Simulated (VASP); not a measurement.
VO2: single point with BLYP

VO2:

```xyz
6
Lattice="4.4152 0.0000 0.0000 0.0000 4.4152 0.0000 0.0000 0.0000 2.9823" Properties=species:S:1:pos:R:3 pbc="T T T"
V     2.2076    2.2076    1.4912
V     0.0000    0.0000    0.0000
O     0.8846    3.5306    1.4912
O     3.5306    0.8846    1.4912
O     3.0922    3.0922    0.0000
O     1.3230    1.3230    0.0000
```

| Quantity | Value |
| --- | --- |
| Program | VASP 6.6.1 |
| Task | single point |
| Functional | BLYP |
| Potentials or basis | VASP PAW PBE potentials, release 64 (V_sv, O) |
| Cutoff | 600 eV |
| k mesh | 6 × 6 × 9 |
| Occupations | fermi-dirac, width 0.05 eV |
| Spin | collinear spin, ferromagnetic start |
| Starting moments | [2.0, 2.0, 0.0, 0.0, 0.0, 0.0] μB |

```yaml
Pressure: 13.5 GPa
Largest_force: 0.201 eV/Å
Band_gap_on_the_k_mesh: zero (filled and empty bands overlap)
Net_moment: 2.00 μB per cell
Site_moments: V +1.04; O -0.05 μB
Valence_electrons_inside_the_program's_atomic_spheres: V 11.53; O 5.07
```

Forces on the atoms (eV/Å):
```
V    0.000  0.000  0.000
V    0.000  0.000  0.000
O   -0.142  0.142  0.000
O    0.142 -0.142  0.000
O   -0.142 -0.142  0.000
O    0.142  0.142  0.000
```

Stress tensor (GPa, compression positive):
```
19.71  0.00  0.00
 0.00 19.71  0.00
 0.00  0.00  1.14
```

Levels at points of the mesh, in eV from the Fermi level:
Spin up:
```csv
k point,band 22,band 23,band 24,band 25,band 26,band 27,band 28,band 29,band 30,band 31
"(0.00, 0.00, 0.00)",-1.76,-1.76,-1.24,-0.85,-0.49,-0.37,-0.37,-0.36,2.02,2.11
"(0.50, 0.00, 0.00)",-3.59,-2.04,-2.04,-0.14,-0.14,0.41,0.41,0.99,0.99,3.65
"(0.50, 0.50, 0.00)",-3.00,-2.57,-2.57,-0.77,-0.77,-0.33,-0.33,1.40,1.40,3.63
```
Spin down:
```csv
k point,band 20,band 21,band 22,band 23,band 24,band 25,band 26,band 27,band 28,band 29
"(0.00, 0.00, 0.00)",-3.92,-2.24,-1.84,-1.84,-1.38,0.43,0.62,0.65,0.75,0.75
"(0.50, 0.00, 0.00)",-4.68,-3.47,-3.47,-2.15,-2.15,1.06,1.06,1.47,1.47,1.84
"(0.50, 0.50, 0.00)",-3.64,-3.04,-3.04,-2.60,-2.60,0.44,0.44,0.79,0.79,2.14
```

It took 6.5 min on 1 thread of Oxide Virtual Turin-like Processor, on a shared host, peak memory 0.29 GiB.

Caveat: the stress differs along the axes, from 1 to 20 GPa; the PAW data sets were made with another functional, which shifts forces and pressure a little; semilocal functionals often make such compounds metallic where correlation or magnetic order opens a gap, which also shifts bond lengths. With open d or f shells a metallic result of BLYP can be an artefact of self-interaction; +U or a hybrid may open a gap.
